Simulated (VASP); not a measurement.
Here is a VASP 6.6.1 calculation.

The input INCAR:

```
ALGO = Normal ; EDIFF = 1E-6
ENCUT = 600 ; GGA = PE
GGA_COMPAT = F ; ISIF = 2
ISMEAR = -1 ; LASPH = T
LCHARG = F ; LREAL = F
LWAVE = F ; NBANDS = 16
NELM = 120 ; PREC = Accurate
SIGMA = 0.02
```

File KPOINTS:

```
k-points
0
Gamma
  8 8 8
```

POSCAR

```
ZnO
1.0
    2.6461709590      0.0000000000      0.0000000000
    0.0000000000      2.6461709590      0.0000000000
    0.0000000000      0.0000000000      2.6461709590
Zn O
1 1
Direct
    0.0000000000      0.0000000000      0.0000000000
    0.5000000000      0.5000000000      0.5000000000
```

Potentials or basis: VASP PAW PBE potentials, release 64 (Zn, O).

The run is started by

```bash
$ cat potpaw_PBE.64/Zn/POTCAR potpaw_PBE.64/O/POTCAR > POTCAR
$ mpirun -np 1 vasp_std > vasp.out
```

Question: Estimate the pressure.

Answer: 9.0 GPa.

Question: Estimate the band gap on the k mesh.

Answer: Zero (bands 9 and 10 overlap by 0.60 eV).

Caveat: the cell stands under pressure; the structure was generated, so it needn't be the stable form of ZnO; semilocal functionals underestimate gaps, and a narrow one can read as zero.

Cost: the PBE single point behind this (2 atoms in its input) needed 8.8 s of wall time on one MPI rank of Intel Xeon 6975P-C (Granite Rapids). The host was shared, so the time is rough.
